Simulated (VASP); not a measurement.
# MoSeO in VASP: settings compared

The runs below take MoSeO through single point, with PBE, r2SCAN.

All numbers are computed with VASP 6.6.1; they aren't measurements. Logs are shortened: lines on timing, memory, paths and dates and some standing lists are left out, and cuts for length are marked.

## (1) The cell of the first run

The cell holds a slab with vacuum, 3 atoms: a = 3.058 Å, b = 3.058 Å, c = 30.155 Å, α = 90.00°, β = 90.00°, γ = 120.00°.

## (2) Single point, PBE

Input file INCAR:

```
SYSTEM = MoSeO
  ALGO = Normal
  DIPOL = 0.5 0.5 0.298
  EDIFF = 1E-6
  ENCUT = 520
  GGA = PE
  IDIPOL = 3
  ISIF = 2
  ISMEAR = 0
  LASPH = .True.
  LCHARG = .False.
  LDIPOL = .True.
  LREAL = .False.
  LWAVE = .False.
  NBANDS = 20
  NELM = 60
  PREC = Accurate
  SIGMA = 0.01
```

Input file KPOINTS:

```
k-points
0
Gamma
  12 12 1
  0 0 0
```

Input file POSCAR:

```
MoSeO
1.0
    3.0577182259      0.0000000000      0.0000000000
   -1.5288591129      2.6480616612      0.0000000000
    0.0000000000      0.0000000000     30.1549739584
Mo O Se
1 1 1
Direct
    0.3333333333      0.6666666667      0.3056664739
    0.6666666667      0.3333333333      0.3422271612
    0.6666666667      0.3333333333      0.2474810397
```

Potentials or basis: VASP PAW PBE potentials, release 64 (Mo_sv, O, Se).

Started as:

```
$ cat potpaw_PBE.64/Mo_sv/POTCAR potpaw_PBE.64/O/POTCAR potpaw_PBE.64/Se/POTCAR > POTCAR
$ mpirun -np 1 vasp_std > vasp.out
```

OUTCAR:

```text
SYSTEM = MoSeO
   EDIFF = 1E-6
   ENCUT = 520
   GGA = PE
   ISIF = 2
   ISMEAR = 0
   LASPH = .True.
   LREAL = .False.
   NELM = 60
   PREC = Accurate

 ion  position               nearest neighbor table
   1  0.333  0.667  0.306-   2 2.08   2 2.08   2 2.08   3 2.49   3 2.49   3 2.49
   2  0.667  0.333  0.342-   1 2.08   1 2.08   1 2.08
   3  0.667  0.333  0.247-   1 2.49   1 2.49   1 2.49

  LATTYP: Found a hexagonal cell.
 ALAT       =     3.0577182259
 C/A-ratio  =     9.8619204683

  Lattice vectors:

 A1 = (   3.0577182259,   0.0000000000,   0.0000000000)
 A2 = (  -1.5288591129,   2.6480616612,   0.0000000000)
 A3 = (   0.0000000000,   0.0000000000,  30.1549739584)

Analysis of symmetry for initial positions (statically):
=====================================================================
 Subroutine PRICEL returns:
 Original cell was already a primitive cell.

 Routine SETGRP: Setting up the symmetry group for a
 hexagonal supercell.

 Subroutine GETGRP returns: Found  6 space group operations
 (whereof  6 operations were pure point group operations)
 out of a pool of 24 trial point group operations.

The static configuration has the point symmetry C_3v.

Analysis of symmetry for dynamics (positions and initial velocities):
=====================================================================
 Subroutine PRICEL returns:
 Original cell was already a primitive cell.

 Routine SETGRP: Setting up the symmetry group for a
 hexagonal supercell.

 Subroutine GETGRP returns: Found  6 space group operations
 (whereof  6 operations were pure point group operations)
 out of a pool of 24 trial point group operations.

The dynamic configuration has the point symmetry C_3v.

 Subroutine INISYM returns: Found  6 space group operations
 (whereof  6 operations are pure point group operations),
 and found     1 'primitive' translations

----------------------------------------------------------------------------------------

                                     Primitive cell

  volume of cell :     244.1656

  direct lattice vectors                    reciprocal lattice vectors
     3.057718226  0.000000000  0.000000000     0.327041253  0.188817355  0.000000000
    -1.528859113  2.648061661  0.000000000     0.000000000  0.377634711  0.000000000
     0.000000000  0.000000000 30.154973958     0.000000000  0.000000000  0.033162025

  length of vectors
     3.057718226  3.057718226 30.154973958     0.377634711  0.377634711  0.033162025

[... 80 lines left out ...]
   IBRION =     -1    ionic relax: 0-MD 1-quasi-New 2-CG
   NFREE  =      0    steps in history (QN), initial steepest desc. (CG)
   ISIF   =      2    stress and relaxation
   ISYM   =      2    0-nonsym 1-usesym 2-fastsym
   POTIM  = 0.5000    time-step for ionic-motion
   TEBEG  =    0.0;   TEEND  =   0.0 temperature during run
   PSTRESS=    0.0 pullay stress
   NELECT =      26.0000    total number of electrons
   NUPDOWN=      -1.0000    fix difference up-down
   EMIN   =  10.00;   EMAX   =-10.00  energy-range for DOS
   EFERMI =   0.00;   METHOD = LEGACY
   ISMEAR =     0;   SIGMA  =   0.01  broadening in eV -4-tet -1-fermi 0-gaus
   EFERMI_NEDOS =   21; number of points for ismear=-14 and -15
   IALGO  =     38    algorithm
   IMIX   =      4    mixing-type and parameters
     AMIX     =   0.40;   BMIX     =  1.00
     AMIX_MAG =   1.60;   BMIX_MAG =  1.00
  volume/ion in A,a.u.               =      81.39       549.24
  Fermi-wavevector in a.u.,A,eV,Ry     =   0.775957  1.466347  8.192198  0.602110
  Thomas-Fermi vector in A             =   1.878334
   LORBIT       =      0    0 simple, 1 ext, 2 COOP (PROOUT), +10 PAW based schemes
   GGA     = PE    functional components
   LHFCALC =     F    Hartree Fock is set to
   AEXX    =    0.0000 exact exchange contribution
   IVDW    =     0    specifies the selected vdW correction
   LEPSILON=     F    determine dielectric tensor
   LRPA    =     F    only Hartree local field effects (RPA)
 non-spin polarized calculation
 Gauss-broadening in eV      SIGMA  =   0.01
  energy-cutoff  :      520.00
  volume of cell :      244.17
 maximum number of plane-waves:      6605
 NGX is ok and might be reduce to    24
   NGX = 11   NGY = 11   NGZ =113

 number of electron      26.0000003 magnetization

 dipolmoment           0.000000      0.000000      0.101947 electrons x Angstroem

 Free energy of the ion-electron system (eV)
  ---------------------------------------------------
  ext. energy  EPLUGINS =         0.00000000
  ---------------------------------------------------
  free energy    TOTEN  =       -22.77072118 eV

  energy without entropy =      -22.77072118  energy(sigma->0) =      -22.77072118

 E-fermi :  -2.8310     XC(G=0):  -2.4466

 val. band max:       -2.9145383675   @ k =   0.0000   0.0000   0.0000
 cond. band min:      -2.1275840503   @ k =   0.3333   0.3333   0.0000
 fundamental gap:      0.7869543173
 Fermi energy:        -2.8309527162

 k-point     1 :       0.0000    0.0000    0.0000
  band No.  band energies     occupation
      1     -64.8806      2.00000
      2     -39.0777      2.00000
      3     -38.6930      2.00000
      4     -38.6930      2.00000
      5     -21.9011      2.00000
      6     -18.3785      2.00000
[... 426 lines left out ...]
     19       5.5946      0.00000
     20       7.2492      0.00000

------------------------ aborting loop because EDIFF is reached ----------------------------------------

 vacuum level on the upper side and lower side of the slab       (xc-potential included)         1.111        -1.127

  FORCE on cell =-STRESS in cart. coord.  units (eV):
  Direction    XX          YY          ZZ          XY          YZ          ZX
  --------------------------------------------------------------------------------------
  -------------------------------------------------------------------------------------
  Total        0.7672097      0.7672097      0.9869890      0.0000000      0.0000000     -0.0000000
  in kB        5.0343122      5.0343122      6.4764704      0.0000000      0.0000000     -0.0000000
  external PRESSURE =       5.5150316 kB  Pullay stress =       0.0000000 kB

 VOLUME and BASIS-vectors are now :
 -----------------------------------------------------------------------------
  energy-cutoff  :      520.00
  volume of cell :      244.17
      direct lattice vectors                 reciprocal lattice vectors
     3.057718226  0.000000000  0.000000000     0.327041253  0.188817355  0.000000000
    -1.528859113  2.648061661  0.000000000     0.000000000  0.377634711  0.000000000
     0.000000000  0.000000000 30.154973958     0.000000000  0.000000000  0.033162025

 POSITION                                       TOTAL-FORCE (eV/Angst)
 -----------------------------------------------------------------------------------
     -0.00000      1.76537      9.21736        -0.000000      0.000000      0.102400
      1.52886      0.88269     10.31985         0.000000      0.000000      0.292403
      1.52886      0.88269      7.46278        -0.000000      0.000000     -0.394803
 -----------------------------------------------------------------------------------
    total drift:                                0.000000     -0.000000      0.000937

  FREE ENERGIE OF THE ION-ELECTRON SYSTEM (eV)
  ---------------------------------------------------
  free  energy   TOTEN  =       -22.7707211784 eV

  energy  without entropy=      -22.7707211784  energy(sigma->0) =      -22.77072118

 vacuum level on the upper side and lower side of the slab         3.475         1.196
```

OSZICAR:

```text
N       E                     dE             d eps       ncg     rms          rms(c)
DAV:   1     0.167163739713E+03    0.16716E+03   -0.13267E+04  1056   0.992E+02
DAV:   2    -0.107649433011E+02   -0.17793E+03   -0.17168E+03  1068   0.227E+02
DAV:   3    -0.257277926004E+02   -0.14963E+02   -0.14814E+02  1028   0.635E+01
[... 16 lines left out ...]
DAV:  20    -0.227707122799E+02   -0.69552E-05   -0.21959E-07   720   0.177E-03    0.565E-04
DAV:  21    -0.227707179494E+02   -0.56695E-05   -0.23571E-07   728   0.146E-03    0.294E-04
DAV:  22    -0.227707195919E+02   -0.16425E-05   -0.36342E-08   604   0.692E-04    0.258E-04
DAV:  23    -0.227707207248E+02   -0.11330E-05   -0.18867E-08   580   0.440E-04    0.116E-04
DAV:  24    -0.227707211784E+02   -0.45354E-06   -0.60245E-09   524   0.308E-04
   1 F= -.22770721E+02 E0= -.22770721E+02  d E =-.178161E-34
```

stdout:

```text
POSCAR found type information on POSCAR MoO Se
 POSCAR found :  3 types and       3 ions
 scaLAPACK will be used
 LDA part: xc-table for (Slater+PW92), standard interpolation
 POSCAR, INCAR and KPOINTS ok, starting setup
 FFT: planning ... GRIDC
 FFT: planning ... GRID_SOFT
 FFT: planning ... GRID
 WAVECAR not read
 entering main loop
```

It took 89 s on 1 thread of Intel Xeon Platinum 8488C (Sapphire Rapids), shared host; peak memory 0.39 GiB.

Results:

```
Free energy            : -22.7707 eV
Largest force          : 0.395 eV/Å
Band gap on the k mesh : 0.79 eV (least direct gap 1.98 eV)
```

Forces in eV/Å, atoms in the order of the input:
```
Mo   0.000  0.000  0.102
O    0.000  0.000  0.292
Se   0.000  0.000 -0.395
```

Caveat: semilocal functionals underestimate gaps, and a narrow one can read as zero.

## (3) Single point, r2SCAN

POSCAR is that of step 2.

Input file INCAR.step1:

```
PREC = Accurate
ENCUT = 520
ISMEAR = 0
SIGMA = 0.01
LREAL = False
LASPH = True
NELM = 100
LDIPOL = True
IDIPOL = 3
DIPOL = 0.5 0.5 0.298
NBANDS = 20
GGA = PE
ALGO = Normal
EDIFF = 1E-4
LWAVE = True
LCHARG = False
```

Input file INCAR.step2:

```
PREC = Accurate
ENCUT = 520
EDIFF = 1E-6
ISMEAR = 0
SIGMA = 0.01
LREAL = False
LASPH = True
NELM = 100
ALGO = Normal
ISIF = 2
LWAVE = False
LCHARG = False
LDIPOL = True
IDIPOL = 3
DIPOL = 0.5 0.5 0.298
METAGGA = R2SCAN
LMIXTAU = True
NBANDS = 20
ISTART = 1
```

Input file KPOINTS:

```
Automatic mesh
0
Gamma
  12 12 1
```

Potentials or basis: VASP PAW PBE potentials, release 64 (Mo_sv, O, Se).

Started as:

```
$ cat potpaw_PBE.64/Mo_sv/POTCAR potpaw_PBE.64/O/POTCAR potpaw_PBE.64/Se/POTCAR > POTCAR
$ cp INCAR.step1 INCAR
$ mpirun -np 1 vasp_std > vasp.out
$ cp INCAR.step2 INCAR
$ mpirun -np 1 vasp_std > vasp.out
```

Wall time 5.5 min (1 thread of Intel Xeon Platinum 8488C (Sapphire Rapids), shared host); peak memory 0.45 GiB.

The run converged. Its results:

```
Free energy            : -49.9128 eV
Largest force          : 0.064 eV/Å
Band gap on the k mesh : 0.88 eV (least direct gap 2.10 eV)
```

Forces on the atoms (eV/Å):
```
Mo   0.000  0.000 -0.011
O    0.000  0.000  0.064
Se   0.000  0.000 -0.054
```

Levels at points of the mesh, in eV from the valence-band top:
| k point | band 10 | band 11 | band 12 | band 13 | band 14 | band 15 | band 16 | band 17 |
| --- | --- | --- | --- | --- | --- | --- | --- | --- |
| (0.00, 0.00, 0.00) | -3.89 | -1.88 | -1.88 | 0.00 | 2.21 | 2.21 | 3.06 | 3.06 |
| (0.50, 0.00, 0.00) | -4.98 | -3.14 | -2.01 | -1.19 | 1.50 | 1.95 | 3.06 | 3.97 |

Caveat: the PAW data sets were made with another functional, which shifts forces and pressure a little.
